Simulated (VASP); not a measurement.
Write the native input for VASP 6.6.1 that does the following.

```yaml
Task: single point
Functional: PBEsol
Potentials_or_basis: VASP PAW PBE potentials, release 64 (In_d, As)
Cutoff: 500 eV
k_mesh: 6 × 6 × 6
Occupations: fermi-dirac, width 0.02 eV
Spin: no spin polarisation
Dipole_correction: no
Further_INCAR_settings: ALGO = Normal; EDIFF = 1e-06; NBANDS = 16; ISYM = 0
```

The structure of InAs lies in POSCAR:

```
InAs
1.0
    0.0000000000      3.0545915924      3.0545915924
    3.0545915924      0.0000000000      3.0545915924
    3.0545915924      3.0545915924      0.0000000000
In As
1 1
Direct
    0.0000000000      0.0000000000      0.0000000000
    0.2500000000      0.2500000000      0.2500000000
```

One way to write it, as run:

INCAR

```
  PREC = Accurate
  ENCUT = 500
  EDIFF = 1E-6
  ISMEAR = -1
  SIGMA = 0.02
  LREAL = False
  LASPH = True
  NELM = 120
  ALGO = Normal
  ISIF = 2
  LWAVE = False
  LCHARG = False
  GGA = PS
  ISYM = 0
  NBANDS = 16
  GGA_COMPAT = False
```

KPOINTS

```
Automatic mesh
0
Gamma
  6 6 6
```

Potentials or basis: VASP PAW PBE potentials, release 64 (In_d, As).

Run with:

```console
$ cat potpaw_PBE.64/In_d/POTCAR potpaw_PBE.64/As/POTCAR > POTCAR
$ mpirun -np 1 vasp_std > vasp.out
```

Results of the run:

* Pressure: -0.4 GPa
* Band gap on the k mesh: zero (filled and empty bands touch)

Caveat: semilocal functionals underestimate gaps, and a narrow one can read as zero; the PAW data sets were made with another functional, which shifts forces and pressure a little; spin-orbit coupling is left out, which moves the levels of the heavy elements.

Wall time 43 s on 1 thread of Intel(R) Xeon(R) Processor (Emerald Rapids), on a shared host, peak memory 0.24 GiB.
